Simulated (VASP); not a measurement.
# TaSi4W (P4/mmm) in VASP: single point with PBE

Aim: the single point of TaSi4W with PBE.

Everything below comes from runs of VASP 6.6.1. Logs are shortened: lines on timing, memory, paths and dates and some standing lists are left out, and cuts for length are marked.

## (1) The cell of the first run

The structure is tetragonal, space group P4/mmm (No. 123). The conventional cell has a = 3.253 Å, b = 3.253 Å, c = 8.053 Å, α = 90.00°, β = 90.00°, γ = 90.00°. Within 3.5 Å of Ta (site symmetry 4/mmm) lie 10 Si at 2.68 to 2.71 Å and 4 Ta at 3.25 Å. Within 3.5 Å of Si (site symmetry 4mm) lie 1 W at 2.65 Å and 9 Si at 2.66 to 3.25 Å and 4 Ta at 2.68 Å. Within 3.5 Å of Si (site symmetry 4mm) lie 9 Si at 2.63 to 3.25 Å and 4 W at 2.65 Å and 1 Ta at 2.71 Å. Within 3.5 Å of W (site symmetry 4/mmm) lie 10 Si at 2.65 Å and 4 W at 3.25 Å.

## (2) Single point, PBE

INCAR

```
SYSTEM = TaSi4W
PREC = Accurate ; ENCUT = 500
EDIFF = 1E-6 ; ISMEAR = 0
SIGMA = 0.1 ; LREAL = .FALSE.
LASPH = .TRUE. ; NELM = 120
ALGO = Normal ; ISIF = 2
LWAVE = .FALSE. ; LCHARG = .FALSE.
GGA = PE ; NBANDS = 30
GGA_COMPAT = .FALSE.
```

KPOINTS

```
regular mesh
0
G
  6 6 2
  0 0 0
```

POSCAR

```
TaSi4W
1.0
    3.2525227124      0.0000000000      0.0000000000
    0.0000000000      3.2525227124      0.0000000000
    0.0000000000      0.0000000000      8.0528498797
Ta Si W
1 4 1
Direct
    0.0000000000      0.0000000000      0.0000000000
    0.5000000000      0.5000000000      0.8290298631
    0.5000000000      0.5000000000      0.1709701369
    0.0000000000      0.0000000000      0.6632575252
    0.0000000000      0.0000000000      0.3367424748
    0.5000000000      0.5000000000      0.5000000000
```

Potentials or basis: VASP PAW PBE potentials, release 64 (Ta_pv, Si, W_sv).

Launch:

```
> cat potpaw_PBE.64/Ta_pv/POTCAR potpaw_PBE.64/Si/POTCAR potpaw_PBE.64/W_sv/POTCAR > POTCAR
> mpirun -np 1 vasp_std > vasp.out
```

OUTCAR:

```text
SYSTEM = TaSi4W
   PREC = Accurate
   ENCUT = 500
   EDIFF = 1E-6
   ISMEAR = 0
   LREAL = .FALSE.
   LASPH = .TRUE.
   NELM = 120
   ISIF = 2
   GGA = PE

 ion  position               nearest neighbor table
   1  0.000  0.000  0.000-   2 2.68   3 2.68   2 2.68   3 2.68   2 2.68   3 2.68   2 2.68   3 2.68
                             4 2.71   5 2.71
   2  0.500  0.500  0.829-   6 2.65   4 2.66   4 2.66   4 2.66   4 2.66   1 2.68   1 2.68   1 2.68
                             1 2.68   3 2.75
   3  0.500  0.500  0.171-   6 2.65   5 2.66   5 2.66   5 2.66   5 2.66   1 2.68   1 2.68   1 2.68
                             1 2.68   2 2.75
   4  0.000  0.000  0.663-   5 2.63   6 2.65   6 2.65   6 2.65   6 2.65   2 2.66   2 2.66   2 2.66
                             2 2.66   1 2.71
   5  0.000  0.000  0.337-   4 2.63   6 2.65   6 2.65   6 2.65   6 2.65   3 2.66   3 2.66   3 2.66
                             3 2.66   1 2.71
   6  0.500  0.500  0.500-   4 2.65   5 2.65   4 2.65   5 2.65   4 2.65   5 2.65   4 2.65   5 2.65
                             2 2.65   3 2.65

  LATTYP: Found a simple tetragonal cell.
 ALAT       =     3.2525227124
 C/A-ratio  =     2.4758781388

  Lattice vectors:

 A1 = (   3.2525227124,   0.0000000000,   0.0000000000)
 A2 = (   0.0000000000,   3.2525227124,   0.0000000000)
 A3 = (   0.0000000000,   0.0000000000,   8.0528498797)

Analysis of symmetry for initial positions (statically):
=====================================================================
 Subroutine PRICEL returns:
 Original cell was already a primitive cell.

 Routine SETGRP: Setting up the symmetry group for a
 simple tetragonal supercell.

 Subroutine GETGRP returns: Found 16 space group operations
 (whereof 16 operations were pure point group operations)
 out of a pool of 16 trial point group operations.

The static configuration has the point symmetry D_4h.

Analysis of symmetry for dynamics (positions and initial velocities):
=====================================================================
 Subroutine PRICEL returns:
 Original cell was already a primitive cell.

 Routine SETGRP: Setting up the symmetry group for a
 simple tetragonal supercell.

 Subroutine GETGRP returns: Found 16 space group operations
 (whereof 16 operations were pure point group operations)
 out of a pool of 16 trial point group operations.

The dynamic configuration has the point symmetry D_4h.

[... 95 lines left out ...]
   ISPIN  =      1    spin polarized calculation?
   LNONCOLLINEAR =      F non collinear calculations
   LSORBIT =      F    spin-orbit coupling
   LASPH  =      T    aspherical Exc in radial PAW
   ENCUT  =  500.0 eV  36.75 Ry    6.06 a.u.   5.93  5.93 14.68*2*pi/ulx,y,z
   NELM   =    120;   NELMIN=  2; NELMDL= -5     # of ELM steps
   EDIFF  = 0.1E-05   stopping-criterion for ELM
   LREAL  =      F    real-space projection
[... 7 lines left out ...]
   TEBEG  =    0.0;   TEEND  =   0.0 temperature during run
   PSTRESS=    0.0 pullay stress
   NELECT =      41.0000    total number of electrons
   NUPDOWN=      -1.0000    fix difference up-down
   EMIN   =  10.00;   EMAX   =-10.00  energy-range for DOS
   EFERMI =   0.00;   METHOD = LEGACY
   ISMEAR =     0;   SIGMA  =   0.10  broadening in eV -4-tet -1-fermi 0-gaus
   EFERMI_NEDOS =   21; number of points for ismear=-14 and -15
   IALGO  =     38    algorithm
   IMIX   =      4    mixing-type and parameters
     AMIX     =   0.40;   BMIX     =  1.00
     AMIX_MAG =   1.60;   BMIX_MAG =  1.00
  volume/ion in A,a.u.               =      14.20        95.82
  Fermi-wavevector in a.u.,A,eV,Ry     =   1.282939  2.424403 22.394273  1.645933
  Thomas-Fermi vector in A             =   2.415221
   LORBIT       =      0    0 simple, 1 ext, 2 COOP (PROOUT), +10 PAW based schemes
   GGA     = PE    functional components
   LHFCALC =     F    Hartree Fock is set to
   AEXX    =    0.0000 exact exchange contribution
   IVDW    =     0    specifies the selected vdW correction
   LEPSILON=     F    determine dielectric tensor
   LRPA    =     F    only Hartree local field effects (RPA)
 non-spin polarized calculation
 Gauss-broadening in eV      SIGMA  =   0.10
  energy-cutoff  :      500.00
  volume of cell :       85.19
 maximum number of plane-waves:      2208
 NGX is ok and might be reduce to    24

 number of electron      41.0000000 magnetization

 Free energy of the ion-electron system (eV)
  ---------------------------------------------------
  ext. energy  EPLUGINS =         0.00000000
  ---------------------------------------------------
  free energy    TOTEN  =       -48.66579965 eV

  energy without entropy =      -48.65070385  energy(sigma->0) =      -48.65825175

 E-fermi :  10.0689     XC(G=0): -12.2282

 val. band max:       10.0656209420   @ k =   0.1667   0.1667   0.0000
 cond. band min:      10.0793035533   @ k =   0.1667   0.0000   0.5000
 fundamental gap:      0.0136826113
 Fermi energy:        10.0688568317

 k-point     1 :       0.0000    0.0000    0.0000
  band No.  band energies     occupation
      1     -63.6858      2.00000
      2     -27.9047      2.00000
      3     -27.9047      2.00000
      4     -27.8993      2.00000
      5     -23.8709      2.00000
      6     -23.6701      2.00000
[... 649 lines left out ...]
     29      14.7072      0.00000
     30      14.9962      0.00000

------------------------ aborting loop because EDIFF is reached ----------------------------------------

  FORCE on cell =-STRESS in cart. coord.  units (eV):
  Direction    XX          YY          ZZ          XY          YZ          ZX
  --------------------------------------------------------------------------------------
  -------------------------------------------------------------------------------------
  Total       -0.0362548     -0.0362548      0.0827183      0.0000000     -0.0000000      0.0000000
  in kB       -0.6818458     -0.6818458      1.5556865      0.0000000     -0.0000000      0.0000000
  external PRESSURE =       0.0639983 kB  Pullay stress =       0.0000000 kB

 VOLUME and BASIS-vectors are now :
 -----------------------------------------------------------------------------
  energy-cutoff  :      500.00
  volume of cell :       85.19
      direct lattice vectors                 reciprocal lattice vectors
     3.252522712  0.000000000  0.000000000     0.307453656  0.000000000  0.000000000
     0.000000000  3.252522712  0.000000000     0.000000000  0.307453656  0.000000000
     0.000000000  0.000000000  8.052849880     0.000000000  0.000000000  0.124179640

 POSITION                                       TOTAL-FORCE (eV/Angst)
 -----------------------------------------------------------------------------------
      0.00000      0.00000      0.00000         0.000000      0.000000      0.000000
      1.62626      1.62626      6.67605         0.000000      0.000000      0.125332
      1.62626      1.62626      1.37680         0.000000     -0.000000     -0.125332
      0.00000      0.00000      5.34111         0.000000     -0.000000      0.019475
      0.00000      0.00000      2.71174        -0.000000     -0.000000     -0.019475
      1.62626      1.62626      4.02642         0.000000      0.000000      0.000000
 -----------------------------------------------------------------------------------
    total drift:                                0.000000      0.000000     -0.000000

  FREE ENERGIE OF THE ION-ELECTRON SYSTEM (eV)
  ---------------------------------------------------
  free  energy   TOTEN  =       -48.6657996550 eV

  energy  without entropy=      -48.6507038499  energy(sigma->0) =      -48.65825175
```

Run time: 40 s. Hardware: 1 thread of Intel Xeon 8481C, shared host; peak memory 0.21 GiB.

Results:

| Quantity | Value |
| --- | --- |
| Free energy | -48.6658 eV |
| Pressure | 0.0 GPa |
| Largest force | 0.125 eV/Å |
| Band gap on the k mesh | zero (an odd number of electrons rules out a gap without spin polarisation) |

Forces on the atoms (eV/Å):
```
Ta   0.000  0.000  0.000
Si   0.000  0.000  0.125
Si   0.000  0.000 -0.125
Si   0.000  0.000  0.019
Si   0.000  0.000 -0.019
W    0.000  0.000  0.000
```

Levels at points of the mesh, in eV from the Fermi level:
| k point | band 19 | band 20 | band 21 | band 22 | band 23 | band 24 |
| --- | --- | --- | --- | --- | --- | --- |
| (0.00, 0.00, 0.00) | -0.34 | 0.36 | 0.36 | 0.89 | 2.56 | 2.95 |
| (0.50, 0.00, 0.00) | -1.27 | -0.37 | 0.67 | 2.44 | 2.95 | 3.13 |
| (0.50, 0.50, 0.00) | -2.53 | -1.09 | -1.09 | 2.66 | 3.02 | 3.03 |
| (0.00, 0.00, 0.50) | -1.33 | 0.89 | 1.62 | 1.81 | 2.13 | 2.13 |
| (0.50, 0.00, 0.50) | -1.42 | -0.01 | 0.98 | 2.78 | 3.12 | 3.15 |
| (0.50, 0.50, 0.50) | -1.80 | -1.69 | -1.69 | 0.09 | 0.62 | 3.02 |

Caveat: the k points lie up to 0.39 Å⁻¹ apart, too coarse for converged energies and pressures of a metal; spin-orbit coupling is left out, which moves the levels of the heavy elements; an odd number of electrons without spin polarisation forces a metal; a magnetic or distorted state may lie lower.
